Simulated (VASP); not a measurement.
# MoWS4 (an interface model) in VASP: single point with PBEsol+D3(BJ)

Aim: the single point of MoWS4 (an interface model) with PBEsol+D3(BJ).

All numbers are computed with VASP 6.6.1; they aren't measurements. Logs are shortened: lines on timing, memory, paths and dates and some standing lists are left out, and cuts for length are marked.

## (1) The cell of the first run

The cell holds layers of an interface, 6 atoms: a = 3.124 Å, b = 3.124 Å, c = 24.460 Å, α = 90.00°, β = 90.00°, γ = 120.00°.

## (2) Single point, PBEsol+D3(BJ)

Contents of INCAR:

```
SYSTEM = MoWS4
ALGO     = Normal         ! electronic algorithm
DIPOL    = 0.5 0.5 0.500
EDIFF    = 1E-6           ! SCF threshold, eV
ENCUT    = 400            ! plane-wave cutoff, eV
GGA      = PS             ! functional
GGA_COMPAT= .False.      
IDIPOL   = 3            
ISIF     = 2              ! what is computed and relaxed
ISMEAR   = 0              ! smearing method
IVDW     = 12             ! dispersion correction
LASPH    = .True.         ! aspherical terms in the spheres
LCHARG   = .False.        ! write CHGCAR
LDIPOL   = .True.       
LREAL    = .False.        ! projectors in reciprocal space
LWAVE    = .False.        ! write WAVECAR
NBANDS   = 35             ! bands
NELM     = 120            ! most SCF steps
NELMDL   = -8           
PREC     = Accurate       ! precision mode
SIGMA    = 0.04           ! smearing width, eV
```

Contents of KPOINTS:

```
k-points
0
Gamma
  12 12 1
  0 0 0
```

Contents of POSCAR:

```
MoWS4
1.0
    3.1238467834      0.0000000000      0.0000000000
   -1.5619233917      2.7053306720      0.0000000000
    0.0000000000      0.0000000000     24.4600000000
S Mo W
4 1 1
Direct
    0.6666666667      0.3333333333      0.3156808644
    0.6666666667      0.3333333333      0.4431425482
    0.0000000000      0.0000000000      0.5559933171
    0.0000000000      0.0000000000      0.6843591941
    0.3333333333      0.6666666667      0.3795332974
    0.3333333333      0.6666666667      0.6200642865
```

Potentials or basis: VASP PAW PBE potentials, release 64 (S, Mo_sv, W_sv).

The run is started by

```
$ cat potpaw_PBE.64/S/POTCAR potpaw_PBE.64/Mo_sv/POTCAR potpaw_PBE.64/W_sv/POTCAR > POTCAR
$ mpirun -np 1 vasp_std > vasp.out
```

OUTCAR:

```text
SYSTEM = MoWS4
   EDIFF = 1E-6
   ENCUT = 400
   GGA = PS
   ISIF = 2
   ISMEAR = 0
   IVDW = 12
   LASPH = .True.
   LREAL = .False.
   NELM = 120
   NELMDL = -8
   PREC = Accurate
 IVDW          = 12

 ion  position               nearest neighbor table
   1  0.667  0.333  0.316-   5 2.39   5 2.39   5 2.39
   2  0.667  0.333  0.443-   5 2.38   5 2.38   5 2.38
   3  0.000  0.000  0.556-   6 2.39   6 2.39   6 2.39
   4  0.000  0.000  0.684-   6 2.39   6 2.39   6 2.39
   5  0.333  0.667  0.380-   2 2.38   2 2.38   2 2.38   1 2.39   1 2.39   1 2.39
   6  0.333  0.667  0.620-   3 2.39   3 2.39   3 2.39   4 2.39   4 2.39   4 2.39

  LATTYP: Found a hexagonal cell.
 ALAT       =     3.1238467834
 C/A-ratio  =     7.8300895326

  Lattice vectors:

 A1 = (   3.1238467834,   0.0000000000,   0.0000000000)
 A2 = (  -1.5619233917,   2.7053306720,   0.0000000000)
 A3 = (   0.0000000000,   0.0000000000,  24.4600000000)

Analysis of symmetry for initial positions (statically):
=====================================================================
 Subroutine PRICEL returns:
 Original cell was already a primitive cell.

 Routine SETGRP: Setting up the symmetry group for a
 hexagonal supercell.

 Subroutine GETGRP returns: Found  6 space group operations
 (whereof  6 operations were pure point group operations)
 out of a pool of 24 trial point group operations.

The static configuration has the point symmetry C_3v.

Analysis of symmetry for dynamics (positions and initial velocities):
=====================================================================
 Subroutine PRICEL returns:
 Original cell was already a primitive cell.

 Routine SETGRP: Setting up the symmetry group for a
 hexagonal supercell.

 Subroutine GETGRP returns: Found  6 space group operations
 (whereof  6 operations were pure point group operations)
 out of a pool of 24 trial point group operations.

The dynamic configuration has the point symmetry C_3v.

 Subroutine INISYM returns: Found  6 space group operations
 (whereof  6 operations are pure point group operations),
 and found     1 'primitive' translations

----------------------------------------------------------------------------------------

                                     Primitive cell

  volume of cell :     206.7124

  direct lattice vectors                    reciprocal lattice vectors
     3.123846783  0.000000000  0.000000000     0.320118133  0.184820290  0.000000000
    -1.561923392  2.705330672  0.000000000     0.000000000  0.369640580  0.000000000
     0.000000000  0.000000000 24.460000000     0.000000000  0.000000000  0.040883074

  length of vectors
     3.123846783  3.123846783 24.460000000     0.369640580  0.369640580  0.040883074

  position of ions in fractional coordinates (direct lattice)
     0.666666667  0.333333333  0.315680864
     0.666666667  0.333333333  0.443142548
     0.000000000  0.000000000  0.555993317
     0.000000000  0.000000000  0.684359194
     0.333333333  0.666666667  0.379533297
     0.333333333  0.666666667  0.620064287

  ion indices of the primitive-cell ions
   primitive index   ion index
                 1           1
                 2           2
                 3           3
                 4           4
                 5           5
                 6           6

----------------------------------------------------------------------------------------

 KPOINTS: k-points

Automatic generation of k-mesh.
 Grid dimensions read from file:
 generate k-points for:   12   12    1

 Generating k-lattice:

  Cartesian coordinates                     Fractional coordinates (reciprocal lattice)
     0.026676511  0.015401691  0.000000000     0.083333333  0.000000000  0.000000000
     0.000000000  0.030803382  0.000000000     0.000000000  0.083333333  0.000000000
     0.000000000  0.000000000  0.040883074     0.000000000  0.000000000  1.000000000

  Length of vectors
     0.030803382  0.030803382  0.040883074

  Shift w.r.t. Gamma in fractional coordinates (k-lattice)
     0.000000000  0.000000000  0.000000000

 Subroutine IBZKPT returns following result:
 ===========================================

 Found     19 irreducible k-points:

 Following reciprocal coordinates:
            Coordinates               Weight
  0.000000  0.000000  0.000000      1.000000
  0.083333  0.000000  0.000000      6.000000
  0.166667  0.000000  0.000000      6.000000
  0.250000  0.000000  0.000000      6.000000
  0.333333  0.000000  0.000000      6.000000
  0.416667  0.000000  0.000000      6.000000
[... 11 lines left out ...]
  0.333333  0.250000  0.000000     12.000000
  0.333333  0.333333  0.000000      2.000000
   k-points           NKPTS =     19   k-points in BZ     NKDIM =     19   number of bands    NBANDS=     35
   number of dos      NEDOS =    301   number of ions     NIONS =      6
   total plane-waves  NPLWV =  64000
   dimension x,y,z NGX =    20 NGY =   20 NGZ =  160
   dimension x,y,z NGXF=    40 NGYF=   40 NGZF=  320
   ions per type =               4   1   1
   NGX,Y,Z   is equivalent  to a cutoff of  10.64, 10.64, 10.87 a.u.
   NGXF,Y,Z  is equivalent  to a cutoff of  21.29, 21.29, 21.75 a.u.
 SYSTEM =  MoWS4
   PREC   = accura    normal or accurate (medium, high low for compatibility)
   ISTART =      0    job   : 0-new  1-cont  2-samecut
   ICHARG =      2    charge: 1-file 2-atom 10-const
   ISPIN  =      1    spin polarized calculation?
   LNONCOLLINEAR =      F non collinear calculations
   LSORBIT =      F    spin-orbit coupling
   LASPH  =      T    aspherical Exc in radial PAW
   ENCUT  =  400.0 eV  29.40 Ry    5.42 a.u.   5.09  5.09 39.89*2*pi/ulx,y,z
   NELM   =    120;   NELMIN=  2; NELMDL= -8     # of ELM steps
   EDIFF  = 0.1E-05   stopping-criterion for ELM
   LREAL  =      F    real-space projection
   EDIFFG = 0.1E-04   stopping-criterion for IOM
   NSW    =      0    number of steps for IOM
   IBRION =     -1    ionic relax: 0-MD 1-quasi-New 2-CG
   NFREE  =      0    steps in history (QN), initial steepest desc. (CG)
   ISIF   =      2    stress and relaxation
   ISYM   =      2    0-nonsym 1-usesym 2-fastsym
   POTIM  = 0.5000    time-step for ionic-motion
   TEBEG  =    0.0;   TEEND  =   0.0 temperature during run
   PSTRESS=    0.0 pullay stress
   NELECT =      52.0000    total number of electrons
   NUPDOWN=      -1.0000    fix difference up-down
   EMIN   =  10.00;   EMAX   =-10.00  energy-range for DOS
   EFERMI =   0.00;   METHOD = LEGACY
   ISMEAR =     0;   SIGMA  =   0.04  broadening in eV -4-tet -1-fermi 0-gaus
   EFERMI_NEDOS =   21; number of points for ismear=-14 and -15
   IALGO  =     38    algorithm
   IMIX   =      4    mixing-type and parameters
     AMIX     =   0.40;   BMIX     =  1.00
     AMIX_MAG =   1.60;   BMIX_MAG =  1.00
  volume/ion in A,a.u.               =      34.45       232.49
  Fermi-wavevector in a.u.,A,eV,Ry     =   1.033444  1.952927 14.531121  1.068007
  Thomas-Fermi vector in A             =   2.167691
   LORBIT       =      0    0 simple, 1 ext, 2 COOP (PROOUT), +10 PAW based schemes
   GGA     = PS    functional components
   LHFCALC =     F    Hartree Fock is set to
   AEXX    =    0.0000 exact exchange contribution
   IVDW    =    12    specifies the selected vdW correction
   LEPSILON=     F    determine dielectric tensor
   LRPA    =     F    only Hartree local field effects (RPA)
 non-spin polarized calculation
 Gauss-broadening in eV      SIGMA  =   0.04
  energy-cutoff  :      400.00
  volume of cell :      206.71
 maximum number of plane-waves:      3779
   NGX = 11   NGY = 11   NGZ = 79

 dipolmoment           0.000000      0.000000      0.000000 electrons x Angstroem

 number of electron      52.0000001 magnetization

 dipolmoment           0.000000      0.000000     -0.002507 electrons x Angstroem

 Free energy of the ion-electron system (eV)
  ---------------------------------------------------
  ext. energy  EPLUGINS =         0.00000000
  ---------------------------------------------------
  free energy    TOTEN  =       -48.62212934 eV

  energy without entropy =      -48.62212934  energy(sigma->0) =      -48.62212934

 E-fermi :   1.4959     XC(G=0):  -5.9692

 val. band max:        1.3012387955   @ k =   0.0000   0.0000   0.0000
 cond. band min:       2.4415544665   @ k =   0.3333   0.3333   0.0000
 fundamental gap:      1.1403156709
 Fermi energy:         1.4958764203

 k-point     1 :       0.0000    0.0000    0.0000
  band No.  band energies     occupation
      1     -73.1054      2.00000
      2     -60.0950      2.00000
      3     -37.4070      2.00000
      4     -37.1831      2.00000
      5     -37.1831      2.00000
      6     -34.3274      2.00000
[... 27 lines left out ...]
     34       3.9756      0.00000
     35       6.0074      0.00000

 k-point     2 :       0.0833    0.0000    0.0000
  band No.  band energies     occupation
      1     -73.1038      2.00000
      2     -60.0917      2.00000
      3     -37.4018      2.00000
      4     -37.2114      2.00000
      5     -37.1896      2.00000
      6     -34.3212      2.00000
[... 27 lines left out ...]
     34       4.0528      0.00000
     35       6.2111      0.00000

 k-point     3 :       0.1667    0.0000    0.0000
  band No.  band energies     occupation
      1     -73.0998      2.00000
      2     -60.0828      2.00000
      3     -37.3878      2.00000
      4     -37.2879      2.00000
      5     -37.2074      2.00000
      6     -34.3041      2.00000
[... 27 lines left out ...]
     34       4.5624      0.00000
     35       6.6485      0.00000
[... 533 lines left out ...]
 k-point    18 :       0.3333    0.2500    0.0000
  band No.  band energies     occupation
      1     -73.0811      2.00000
      2     -60.0416      2.00000
      3     -37.5213      2.00000
      4     -37.3987      2.00000
      5     -37.3228      2.00000
      6     -34.4179      2.00000
[... 27 lines left out ...]
     34       6.3072      0.00000
     35       6.9860      0.00000

 k-point    19 :       0.3333    0.3333    0.0000
  band No.  band energies     occupation
      1     -73.0804      2.00000
      2     -60.0399      2.00000
      3     -37.4886      2.00000
      4     -37.4486      2.00000
      5     -37.3202      2.00000
      6     -34.3836      2.00000
[... 27 lines left out ...]
     34       6.6354      0.00000
     35       6.8824      0.00000

------------------------ aborting loop because EDIFF is reached ----------------------------------------

 vacuum level on the upper side and lower side of the slab       (xc-potential included)        -0.280        -0.220

 Edisp (eV)   -1.94844

 E8    (eV) :    -1.2703

  FORCE on cell =-STRESS in cart. coord.  units (eV):
  Direction    XX          YY          ZZ          XY          YZ          ZX
  --------------------------------------------------------------------------------------
  -------------------------------------------------------------------------------------
  Total      -0.18435    -0.18435    -0.06257    -0.00000     0.00000    -0.00000
  in kB      -1.42887    -1.42887    -0.48498    -0.00000     0.00000    -0.00000
  external pressure =       -1.11 kB  Pullay stress =        0.00 kB

 VOLUME and BASIS-vectors are now :
 -----------------------------------------------------------------------------
  energy-cutoff  :      400.00
  volume of cell :      206.71
      direct lattice vectors                 reciprocal lattice vectors
     3.123846783  0.000000000  0.000000000     0.320118133  0.184820290  0.000000000
    -1.561923392  2.705330672  0.000000000     0.000000000  0.369640580  0.000000000
     0.000000000  0.000000000 24.460000000     0.000000000  0.000000000  0.040883074

 POSITION                                       TOTAL-FORCE (eV/Angst)
 -----------------------------------------------------------------------------------
      1.56192      0.90178      7.72155         0.000000     -0.000000     -0.003759
      1.56192      0.90178     10.83927        -0.000000     -0.000000     -0.003541
      0.00000      0.00000     13.59960         0.000000     -0.000000     -0.014458
      0.00000      0.00000     16.73943         0.000000     -0.000000      0.021804
     -0.00000      1.80355      9.28338        -0.000000      0.000000      0.000703
     -0.00000      1.80355     15.16677         0.000000      0.000000     -0.000749
 -----------------------------------------------------------------------------------
    total drift:                                0.000002     -0.000001      0.000248

  FREE ENERGIE OF THE ION-ELECTRON SYSTEM (eV)
  ---------------------------------------------------
  free  energy   TOTEN  =       -50.5705654290 eV

  energy  without entropy=      -50.5705654290  energy(sigma->0) =      -50.57056543

 vacuum level on the upper side and lower side of the slab         6.249         6.313
```

Wall time 2.4 min (1 thread of Intel Xeon (Emerald Rapids), shared host); peak memory 0.3 GiB.

Results:

```yaml
Free_energy: -50.5706 eV
Largest_force: 0.022 eV/Å
Band_gap_on_the_k_mesh: 1.14 eV (least direct gap 1.66 eV)
Dispersion_energy_per_atom: -0.325 eV
```

Forces on the atoms (eV/Å):
```
S    0.000  0.000 -0.004
S    0.000  0.000 -0.004
S    0.000  0.000 -0.014
S    0.000  0.000  0.022
Mo   0.000  0.000  0.001
W    0.000  0.000 -0.001
```

Caveat: the PAW data sets were made with another functional, which shifts forces and pressure a little; spin-orbit coupling is left out, which moves the levels of the heavy elements.
